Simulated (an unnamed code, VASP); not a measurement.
## Two plane-wave programs on TePtS

```
Pt S Te
1.0
     3.77339    0.03773    0.00000
    -1.85402    3.24898    0.00000
     0.00000    0.00000   30.10577
Pt S Te
1 1 1
Direct
  0.00082 0.00001 0.30152
  0.33632 0.66660 0.34150
  0.66286 0.33339 0.25381
```

Change from the starting cell: shear_xy strain +2.0%.

Alike in both runs: task single point; functional r2SCAN; k mesh 12 × 12 × 1; no spin polarisation.

|  | VASP | unnamed code |
| --- | --- | --- |
| version | VASP 6.6.1 | unnamed code |
| potentials or method | VASP PAW PBE potentials, release 64 (Pt, S, Te) | plane waves, PAW |
| plane-wave cutoff (eV) | 520 | 500 |
| occupations | gaussian, width 0.01 eV | fixed |
| valence electrons in the cell | 22 | 40 |

|  | VASP | unnamed code | unnamed code less VASP |
| --- | --- | --- | --- |
| gap on the k mesh at the Fermi level (eV) | 1.04 | 1.04 | -0.001 |
| rms of the force components (eV/Å) | 0.008 | 0.001 | -0.0068 |

VASP's potentials were made for PBE, not for r2SCAN. Atom by atom the forces differ by 0.008 eV/Å (rms over components). VASP's potentials hold 22 valence electrons a cell and the unnamed code's 40, so a difference there can come from the potentials and not from the codes.

Neither program's run includes spin-orbit coupling.

How long it took:

- unnamed code: 45 s of wall time on 4 threads of an Arm Neoverse V2, started by `dft run input.yaml --threads 4 --pin off --max-ram 5529MiB --backend cpu --events-out ev --progress --plain --runs-dir out`.

Each time is that of a single run on a host shared with other jobs, which can slow it. A time includes anything else that the run computed. The unnamed code was a development build. These times show the scale of the cost.
